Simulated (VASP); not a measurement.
# LaSCl in VASP: notebook

LaSCl is run at these levels: PBE+D3(BJ); tasks: single point.

Everything below comes from runs of VASP 6.6.1. Logs are shortened: lines on timing, memory, paths and dates and some standing lists are left out, and cuts for length are marked.

### Step 1. The cell of the first run

The cell holds a slab with vacuum, 3 atoms: a = 3.981 Å, b = 3.981 Å, c = 32.000 Å, α = 90.00°, β = 90.00°, γ = 120.00°.

### Step 2. Single point, PBE+D3(BJ)

Contents of INCAR:

```
  ALGO = Normal
  DIPOL = 0.5 0.5 0.500
  EDIFF = 1E-6
  ENCUT = 400
  GGA = PE
  GGA_COMPAT = False
  IDIPOL = 3
  ISIF = 2
  ISMEAR = 0
  IVDW = 12
  LASPH = True
  LCHARG = True
  LDIPOL = True
  LELF = True
  LMAXMIX = 6
  LREAL = False
  LVACPOTAV = True
  LVHAR = True
  LWAVE = False
  NBANDS = 19
  NELM = 200
  NELMDL = -8
  PREC = Accurate
  SIGMA = 0.1
```

Contents of KPOINTS:

```
k-points
0
Gamma
  6 6 1
```

Contents of POSCAR:

```
LaSCl
1.0
    3.9807662400      0.0000000000      0.0000000000
   -1.9903831200      3.4474446904      0.0000000000
    0.0000000000      0.0000000000     32.0000000000
La S Cl
1 1 1
Direct
    0.0000000000      0.0000000000      0.5000000000
    0.3333333333      0.6666666667      0.5572145391
    0.3333333333      0.6666666667      0.4427854609
```

Potentials or basis: VASP PAW PBE potentials, release 64 (La, S, Cl).

The run is started by

```sh
$ cat potpaw_PBE.64/La/POTCAR potpaw_PBE.64/S/POTCAR potpaw_PBE.64/Cl/POTCAR > POTCAR
$ mpirun -np 1 vasp_std > vasp.out
```

OUTCAR:

```text
EDIFF = 1E-6
   ENCUT = 400
   GGA = PE
   ISIF = 2
   ISMEAR = 0
   IVDW = 12
   LASPH = True
   LREAL = False
   NELM = 200
   NELMDL = -8
   PREC = Accurate
 IVDW          = 12

 ion  position               nearest neighbor table
   1  0.000  0.000  0.500-   2 2.94   3 2.94   2 2.94   3 2.94   2 2.94   3 2.94
   2  0.333  0.667  0.557-   1 2.94   1 2.94   1 2.94
   3  0.333  0.667  0.443-   1 2.94   1 2.94   1 2.94

  LATTYP: Found a hexagonal cell.
 ALAT       =     3.9807662400
 C/A-ratio  =     8.0386533825

  Lattice vectors:

 A1 = (   3.9807662400,   0.0000000000,   0.0000000000)
 A2 = (  -1.9903831200,   3.4474446904,   0.0000000000)
 A3 = (   0.0000000000,   0.0000000000,  32.0000000000)

Analysis of symmetry for initial positions (statically):
=====================================================================
 Subroutine PRICEL returns:
 Original cell was already a primitive cell.

 Routine SETGRP: Setting up the symmetry group for a
 hexagonal supercell.

 Subroutine GETGRP returns: Found  6 space group operations
 (whereof  6 operations were pure point group operations)
 out of a pool of 24 trial point group operations.

The static configuration has the point symmetry C_3v.

Analysis of symmetry for dynamics (positions and initial velocities):
=====================================================================
 Subroutine PRICEL returns:
 Original cell was already a primitive cell.

 Routine SETGRP: Setting up the symmetry group for a
 hexagonal supercell.

 Subroutine GETGRP returns: Found  6 space group operations
 (whereof  6 operations were pure point group operations)
 out of a pool of 24 trial point group operations.

The dynamic configuration has the point symmetry C_3v.

 Subroutine INISYM returns: Found  6 space group operations
 (whereof  6 operations are pure point group operations),
 and found     1 'primitive' translations

----------------------------------------------------------------------------------------

                                     Primitive cell

  volume of cell :     439.1511

  direct lattice vectors                    reciprocal lattice vectors
     3.980766240  0.000000000  0.000000000     0.251207918  0.145034959  0.000000000
    -1.990383120  3.447444690  0.000000000     0.000000000  0.290069918  0.000000000
     0.000000000  0.000000000 32.000000000     0.000000000  0.000000000  0.031250000

  length of vectors
     3.980766240  3.980766240 32.000000000     0.290069918  0.290069918  0.031250000

  position of ions in fractional coordinates (direct lattice)
     0.000000000  0.000000000  0.500000000
     0.333333333  0.666666667  0.557214539
     0.333333333  0.666666667  0.442785461

  ion indices of the primitive-cell ions
   primitive index   ion index
                 1           1
                 2           2
                 3           3

----------------------------------------------------------------------------------------

 KPOINTS: k-points

Automatic generation of k-mesh.
 Grid dimensions read from file:
 generate k-points for:    6    6    1

 Generating k-lattice:

  Cartesian coordinates                     Fractional coordinates (reciprocal lattice)
     0.041867986  0.024172493  0.000000000     0.166666667  0.000000000  0.000000000
     0.000000000  0.048344986  0.000000000     0.000000000  0.166666667  0.000000000
     0.000000000  0.000000000  0.031250000     0.000000000  0.000000000  1.000000000

  Length of vectors
     0.048344986  0.048344986  0.031250000

  Shift w.r.t. Gamma in fractional coordinates (k-lattice)
     0.000000000  0.000000000  0.000000000

 Subroutine IBZKPT returns following result:
 ===========================================

 Found      7 irreducible k-points:

 Following reciprocal coordinates:
            Coordinates               Weight
  0.000000  0.000000  0.000000      1.000000
  0.166667  0.000000  0.000000      6.000000
  0.333333  0.000000  0.000000      6.000000
  0.500000  0.000000  0.000000      3.000000
  0.166667  0.166667  0.000000      6.000000
  0.333333  0.166667  0.000000     12.000000
  0.333333  0.333333  0.000000      2.000000
   k-points           NKPTS =      7   k-points in BZ     NKDIM =      7   number of bands    NBANDS=     19
   number of dos      NEDOS =    301   number of ions     NIONS =      3
   total plane-waves  NPLWV = 164640
   dimension x,y,z NGX =    28 NGY =   28 NGZ =  210
   dimension x,y,z NGXF=    56 NGYF=   56 NGZF=  420
   ions per type =               1   1   1
   NGX,Y,Z   is equivalent  to a cutoff of  11.69, 11.69, 10.91 a.u.
   NGXF,Y,Z  is equivalent  to a cutoff of  23.39, 23.39, 21.82 a.u.
 SYSTEM =  unknown system
   PREC   = accura    normal or accurate (medium, high low for compatibility)
   ISTART =      0    job   : 0-new  1-cont  2-samecut
   ICHARG =      2    charge: 1-file 2-atom 10-const
   ISPIN  =      1    spin polarized calculation?
   LNONCOLLINEAR =      F non collinear calculations
   LSORBIT =      F    spin-orbit coupling
   LASPH  =      T    aspherical Exc in radial PAW
   ENCUT  =  400.0 eV  29.40 Ry    5.42 a.u.   6.49  6.49 52.18*2*pi/ulx,y,z
   NELM   =    200;   NELMIN=  2; NELMDL= -8     # of ELM steps
   EDIFF  = 0.1E-05   stopping-criterion for ELM
   LREAL  =      F    real-space projection
   EDIFFG = 0.1E-04   stopping-criterion for IOM
   NSW    =      0    number of steps for IOM
   IBRION =     -1    ionic relax: 0-MD 1-quasi-New 2-CG
   NFREE  =      0    steps in history (QN), initial steepest desc. (CG)
   ISIF   =      2    stress and relaxation
   ISYM   =      2    0-nonsym 1-usesym 2-fastsym
   POTIM  = 0.5000    time-step for ionic-motion
   TEBEG  =    0.0;   TEEND  =   0.0 temperature during run
   PSTRESS=    0.0 pullay stress
   NELECT =      24.0000    total number of electrons
   NUPDOWN=      -1.0000    fix difference up-down
   EMIN   =  10.00;   EMAX   =-10.00  energy-range for DOS
   EFERMI =   0.00;   METHOD = LEGACY
   ISMEAR =     0;   SIGMA  =   0.10  broadening in eV -4-tet -1-fermi 0-gaus
   EFERMI_NEDOS =   21; number of points for ismear=-14 and -15
   IALGO  =     38    algorithm
   IMIX   =      4    mixing-type and parameters
     AMIX     =   0.40;   BMIX     =  1.00
     AMIX_MAG =   1.60;   BMIX_MAG =  1.00
  volume/ion in A,a.u.               =     146.38       987.85
  Fermi-wavevector in a.u.,A,eV,Ry     =   0.621261  1.174013  5.251372  0.385965
  Thomas-Fermi vector in A             =   1.680703
   LORBIT       =      0    0 simple, 1 ext, 2 COOP (PROOUT), +10 PAW based schemes
   GGA     = PE    functional components
   LHFCALC =     F    Hartree Fock is set to
   AEXX    =    0.0000 exact exchange contribution
   IVDW    =    12    specifies the selected vdW correction
   LEPSILON=     F    determine dielectric tensor
   LRPA    =     F    only Hartree local field effects (RPA)
 non-spin polarized calculation
 Gauss-broadening in eV      SIGMA  =   0.10
  energy-cutoff  :      400.00
  volume of cell :      439.15
 maximum number of plane-waves:      8085
 NGX is ok and might be reduce to    28
   NGX = 13   NGY = 13   NGZ =105

 number of electron      24.0000000 magnetization

 dipolmoment           0.000000      0.000000      0.153459 electrons x Angstroem

 Free energy of the ion-electron system (eV)
  ---------------------------------------------------
  ext. energy  EPLUGINS =         0.00000000
  ---------------------------------------------------
  free energy    TOTEN  =       -16.29651810 eV

  energy without entropy =      -16.29651810  energy(sigma->0) =      -16.29651810

 E-fermi :  -3.9464     XC(G=0):  -2.0576

 val. band max:       -4.4915425070   @ k =   0.0000   0.0000   0.0000
 cond. band min:      -2.7209114896   @ k =   0.1667   0.1667   0.0000
 fundamental gap:      1.7706310174
 Fermi energy:        -3.9463888880

 k-point     1 :       0.0000    0.0000    0.0000
  band No.  band energies     occupation
      1     -36.4048      2.00000
      2     -20.9040      2.00000
      3     -19.8567      2.00000
      4     -19.8567      2.00000
      5     -19.0687      2.00000
      6     -14.3173      2.00000
      7      -8.4589      2.00000
      8      -7.8315      2.00000
      9      -7.8315      2.00000
     10      -5.2444      2.00000
     11      -4.4915      2.00000
     12      -4.4915      2.00000
     13      -2.4942      0.00000
     14      -1.6838      0.00000
     15      -1.6429      0.00000
     16      -1.6429      0.00000
     17      -1.3950      0.00000
     18      -1.3950      0.00000
     19      -1.3410      0.00000

 k-point     2 :       0.1667    0.0000    0.0000
  band No.  band energies     occupation
      1     -36.3869      2.00000
      2     -20.8479      2.00000
      3     -20.1115      2.00000
      4     -19.8999      2.00000
      5     -18.9900      2.00000
      6     -14.2785      2.00000
      7      -8.3843      2.00000
      8      -8.0423      2.00000
      9      -7.8603      2.00000
     10      -5.2581      2.00000
     11      -4.7476      2.00000
     12      -4.4919      2.00000
     13      -2.5303      0.00000
     14      -1.6892      0.00000
     15      -1.6728      0.00000
     16      -1.6481      0.00000
     17      -1.4078      0.00000
     18      -1.3998      0.00000
     19      -1.3536      0.00000

 k-point     3 :       0.3333    0.0000    0.0000
  band No.  band energies     occupation
      1     -36.3509      2.00000
      2     -20.9283      2.00000
      3     -20.2180      2.00000
      4     -19.9845      2.00000
      5     -19.0370      2.00000
      6     -14.2056      2.00000
      7      -8.5613      2.00000
      8      -8.1470      2.00000
      9      -7.9369      2.00000
     10      -5.5031      2.00000
     11      -4.8899      2.00000
     12      -4.4981      2.00000
     13      -2.7156      0.00000
     14      -1.7356      0.00000
     15      -1.7027      0.00000
     16      -1.5612      0.00000
     17      -1.4401      0.00000
     18      -1.4314      0.00000
     19      -1.3360      0.00000

 k-point     4 :       0.5000    0.0000    0.0000
  band No.  band energies     occupation
      1     -36.3326      2.00000
      2     -21.0636      2.00000
      3     -20.0912      2.00000
      4     -20.0258      2.00000
      5     -19.1429      2.00000
      6     -14.1707      2.00000
      7      -8.7007      2.00000
      8      -8.1693      2.00000
      9      -7.9819      2.00000
     10      -5.5592      2.00000
     11      -5.0753      2.00000
     12      -4.5092      2.00000
     13      -2.5973      0.00000
     14      -1.7407      0.00000
     15      -1.7139      0.00000
     16      -1.5092      0.00000
     17      -1.4602      0.00000
     18      -1.4331      0.00000
     19      -1.3907      0.00000

 k-point     5 :       0.1667    0.1667    0.0000
  band No.  band energies     occupation
      1     -36.3599      2.00000
      2     -20.8595      2.00000
      3     -20.2295      2.00000
      4     -20.0107      2.00000
      5     -18.9924      2.00000
      6     -14.2195      2.00000
      7      -8.4513      2.00000
      8      -8.1255      2.00000
      9      -7.9711      2.00000
     10      -5.4294      2.00000
     11      -4.8257      2.00000
     12      -4.5217      2.00000
     13      -2.7209      0.00000
     14      -1.7345      0.00000
     15      -1.6658      0.00000
     16      -1.6059      0.00000
     17      -1.4776      0.00000
     18      -1.4209      0.00000
     19      -1.3489      0.00000

 k-point     6 :       0.3333    0.1667    0.0000
  band No.  band energies     occupation
      1     -36.3327      2.00000
      2     -20.9936      2.00000
      3     -20.1741      2.00000
      4     -20.0692      2.00000
      5     -19.0980      2.00000
      6     -14.1565      2.00000
      7      -8.6276      2.00000
      8      -8.1287      2.00000
      9      -8.0882      2.00000
     10      -5.5015      2.00000
     11      -4.9747      2.00000
     12      -4.6080      2.00000
     13      -2.6405      0.00000
     14      -1.7832      0.00000
     15      -1.6733      0.00000
     16      -1.5799      0.00000
     17      -1.4764      0.00000
     18      -1.4294      0.00000
     19      -1.3706      0.00000

 k-point     7 :       0.3333    0.3333    0.0000
  band No.  band energies     occupation
      1     -36.3235      2.00000
      2     -20.9742      2.00000
      3     -20.3289      2.00000
      4     -19.9900      2.00000
      5     -19.1322      2.00000
      6     -14.1225      2.00000
      7      -8.6293      2.00000
      8      -8.2526      2.00000
      9      -8.0549      2.00000
     10      -5.4476      2.00000
     11      -4.9110      2.00000
     12      -4.8108      2.00000
     13      -2.4539      0.00000
     14      -1.9096      0.00000
     15      -1.6211      0.00000
     16      -1.6151      0.00000
     17      -1.4952      0.00000
     18      -1.4393      0.00000
     19      -1.3445      0.00000

------------------------ aborting loop because EDIFF is reached ----------------------------------------

 Edisp (eV)   -0.55530

 E8    (eV) :    -0.2646

  FORCE on cell =-STRESS in cart. coord.  units (eV):
  Direction    XX          YY          ZZ          XY          YZ          ZX
  --------------------------------------------------------------------------------------
  -------------------------------------------------------------------------------------
  Total      -0.19094    -0.19094    -4.32102    -0.00000     0.00000     0.00000
  in kB      -0.69661    -0.69661   -15.76461    -0.00000     0.00000     0.00000
  external pressure =       -5.72 kB  Pullay stress =        0.00 kB

 VOLUME and BASIS-vectors are now :
 -----------------------------------------------------------------------------
  energy-cutoff  :      400.00
  volume of cell :      439.15
      direct lattice vectors                 reciprocal lattice vectors
     3.980766240  0.000000000  0.000000000     0.251207918  0.145034959  0.000000000
    -1.990383120  3.447444690  0.000000000     0.000000000  0.290069918  0.000000000
     0.000000000  0.000000000 32.000000000     0.000000000  0.000000000  0.031250000

 POSITION                                       TOTAL-FORCE (eV/Angst)
 -----------------------------------------------------------------------------------
      0.00000      0.00000     16.00000         0.000000     -0.000000      2.726792
     -0.00000      2.29830     17.83087         0.000000      0.000000     -2.536997
     -0.00000      2.29830     14.16913        -0.000000     -0.000000     -0.189795
 -----------------------------------------------------------------------------------
    total drift:                                0.000000     -0.000000     -0.002472

  FREE ENERGIE OF THE ION-ELECTRON SYSTEM (eV)
  ---------------------------------------------------
  free  energy   TOTEN  =       -16.8518143805 eV

  energy  without entropy=      -16.8518143805  energy(sigma->0) =      -16.85181438

 vacuum level on the upper side and lower side of the slab         3.043         1.020
```

It took 2.9 min on 1 thread of Intel Xeon 8481C, shared host; peak memory 0.45 GiB.

Results:

| Quantity | Value |
| --- | --- |
| Free energy | -16.8518 eV |
| Largest force | 2.727 eV/Å |
| Band gap on the k mesh | 1.77 eV (least direct gap 1.78 eV) |
| Dispersion energy per atom | -0.185 eV |

Forces on the atoms (eV/Å):
```
La   0.000  0.000  2.727
S    0.000  0.000 -2.537
Cl   0.000  0.000 -0.190
```

Levels at points of the mesh, in eV from the valence-band top:
```
           k point  band 10  band 11  band 12  band 13  band 14  band 15
(0.00, 0.00, 0.00)    -0.75     0.00     0.00     2.00     2.81     2.85
(0.50, 0.00, 0.00)    -1.07    -0.58    -0.02     1.89     2.75     2.78
```

Caveat: spin-orbit coupling is left out, which moves the levels of the heavy elements.

### Step 3. Single point, PBE+D3(BJ) (strain along x +0.020, then relaxed in part)

Contents of INCAR:

```
SYSTEM = LaSCl
  ALGO = Normal
  DIPOL = 0.5 0.5 0.500
  EDIFF = 1E-6
  ENCUT = 400
  GGA = PE
  GGA_COMPAT = .False.
  IDIPOL = 3
  ISIF = 2
  ISMEAR = 0
  IVDW = 12
  LASPH = .True.
  LCHARG = .False.
  LDIPOL = .True.
  LMAXMIX = 6
  LREAL = .False.
  LWAVE = .False.
  NBANDS = 19
  NELM = 200
  NELMDL = -8
  PREC = Accurate
  SIGMA = 0.02
```

Contents of KPOINTS:

```
k-points
0
Gamma
  6 6 1
  0 0 0
```

Contents of POSCAR:

```
LaSCl
1.0
    4.1773078870      0.0000000000      0.0000000000
   -2.0886539435      3.5467203427      0.0000000000
    0.0000000000      0.0000000000     32.0000000000
La S Cl
1 1 1
Direct
   -0.0009438525     -0.0018877049      0.5048413100
    0.3347119199      0.6694238397      0.5490311486
    0.3328985993      0.6657971986      0.4461275414
```

Potentials or basis: VASP PAW PBE potentials, release 64 (La, S, Cl).

The run is started by

```sh
$ cat potpaw_PBE.64/La/POTCAR potpaw_PBE.64/S/POTCAR potpaw_PBE.64/Cl/POTCAR > POTCAR
$ mpirun -np 1 vasp_std > vasp.out
```

OUTCAR:

```text
SYSTEM = LaSCl
   EDIFF = 1E-6
   ENCUT = 400
   GGA = PE
   ISIF = 2
   ISMEAR = 0
   IVDW = 12
   LASPH = .True.
   LREAL = .False.
   NELM = 200
   NELMDL = -8
   PREC = Accurate
 IVDW          = 12

 ion  position               nearest neighbor table
   1  0.999  0.998  0.505-   2 2.77   2 2.78   2 2.78   3 3.02   3 3.05   3 3.05
   2  0.335  0.669  0.549-   1 2.77   1 2.78   1 2.78
   3  0.333  0.666  0.446-   1 3.02   1 3.05   1 3.05

  Warning from LATTYP: Monoclinic adjustment (A1->A3, A2->A1, A3->A2)!
  LATTYP: Found a base centered orthorhombic cell.
[... 478 lines left out ...]
  Direction    XX          YY          ZZ          XY          YZ          ZX
  --------------------------------------------------------------------------------------
  -------------------------------------------------------------------------------------
  Total      -0.74973    -0.43445    -0.04064     0.00000     0.00889     0.00000
  in kB      -2.53361    -1.46816    -0.13735     0.00000     0.03005     0.00000
  external pressure =       -1.38 kB  Pullay stress =        0.00 kB

 VOLUME and BASIS-vectors are now :
 -----------------------------------------------------------------------------
  energy-cutoff  :      400.00
  volume of cell :      474.10
      direct lattice vectors                 reciprocal lattice vectors
     4.177307887  0.000000000  0.000000000     0.239388627  0.140975310  0.000000000
    -2.088653944  3.546720343  0.000000000     0.000000000  0.281950620  0.000000000
     0.000000000  0.000000000 32.000000000     0.000000000  0.000000000  0.031250000

 POSITION                                       TOTAL-FORCE (eV/Angst)
 -----------------------------------------------------------------------------------
      2.08865      3.54003     16.15492         0.000000     -0.004862      0.004150
      0.00000      2.37426     17.56900        -0.000000      0.005330     -0.006643
      0.00000      2.36140     14.27608         0.000000     -0.000468      0.002493
 -----------------------------------------------------------------------------------
    total drift:                               -0.000000     -0.001724     -0.001741

  FREE ENERGIE OF THE ION-ELECTRON SYSTEM (eV)
  ---------------------------------------------------
  free  energy   TOTEN  =       -17.3558169877 eV

  energy  without entropy=      -17.3558169877  energy(sigma->0) =      -17.35581699

 vacuum level on the upper side and lower side of the slab         2.153         1.623
```

stdout:

```text
POSCAR found type information on POSCAR LaS Cl
 POSCAR found :  3 types and       3 ions
 scaLAPACK will be used
 LDA part: xc-table for (Slater+PW92), standard interpolation
 POSCAR, INCAR and KPOINTS ok, starting setup
 FFT: planning ... GRIDC
 FFT: planning ... GRID_SOFT
 FFT: planning ... GRID
 WAVECAR not read
 entering main loop
```

Run time: 3 min. Hardware: 1 thread of Intel Xeon 8481C, shared host; peak memory 0.48 GiB.

What came out:

| Property | Result |
| --- | --- |
| Free energy | -17.3558 eV |
| Largest force | 0.009 eV/Å |
| Band gap on the k mesh | 2.67 eV |
| Dispersion energy per atom | -0.175 eV |

Forces on the atoms (eV/Å):
```
La   0.000 -0.005  0.004
S    0.000  0.005 -0.007
Cl   0.000  0.000  0.002
```

Caveat: the cell differs from its parent crystal (strain along x +0.020, then relaxed in part); spin-orbit coupling is left out, which moves the levels of the heavy elements.
